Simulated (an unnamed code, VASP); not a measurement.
**One calculation of Al3BP4, two programs**

```
B Al P
1.0
     6.16569   -1.84478    0.02973
     6.16569    1.84478    0.02973
    -1.09046    0.00000    6.39101
B Al P
1 3 4
Direct
  0.99884 0.99884 0.99501
  0.49912 0.49912 0.50103
  0.25370 0.25370 0.76237
  0.74611 0.74611 0.23547
  0.55180 0.55180 0.15416
  0.05929 0.05929 0.72200
  0.83513 0.83513 0.94408
  0.30601 0.30601 0.43588
```

Alike in both runs: task single point; functional r2SCAN; k mesh 8 × 8 × 4; no spin polarisation.

```csv
,VASP,unnamed code
version,VASP 6.6.1,unnamed code
potentials or method,"VASP PAW PBE potentials, release 64 (B, Al, P)","plane waves, PAW"
plane-wave cutoff (eV),520,500
occupations,"gaussian, width 0.01 eV",fixed
valence electrons in the cell,32,32
```

The unnamed code gave:

- gap on the k mesh at the Fermi level (eV): 1.38
- pressure (GPa): 0.0
- traceless stress, the component that is largest in VASP (GPa): -0.07
- rms of the force components (eV/Å): 0.002

Q: Which values does VASP return?

A: gap on the k mesh at the Fermi level (eV): 1.39; pressure (GPa): -0.4; traceless stress, the component that is largest in VASP (GPa): -0.04; rms of the force components (eV/Å): 0.007.

VASP's potentials were made for PBE, not for r2SCAN. Atom by atom the forces differ by 0.006 eV/Å (rms over components).

How long it took:

|  | VASP | unnamed code |
| --- | --- | --- |
| wall time | not given | 8 s |
| run on | 1 core | 4 threads |
| processor | Intel Xeon 6975P-C (Granite Rapids) | Intel Xeon 6975P-C (Granite Rapids) |
| launch command | `mpirun -np 1 vasp_std > vasp.out` | `dft run input.yaml --threads 4 --pin off --max-ram 6451MiB --backend cpu --events-out ev --progress --plain --runs-dir out` |

Each time is that of a single run on a shared host, so it is rough. A run may also have computed things that aren't shown. The unnamed code was a development build.
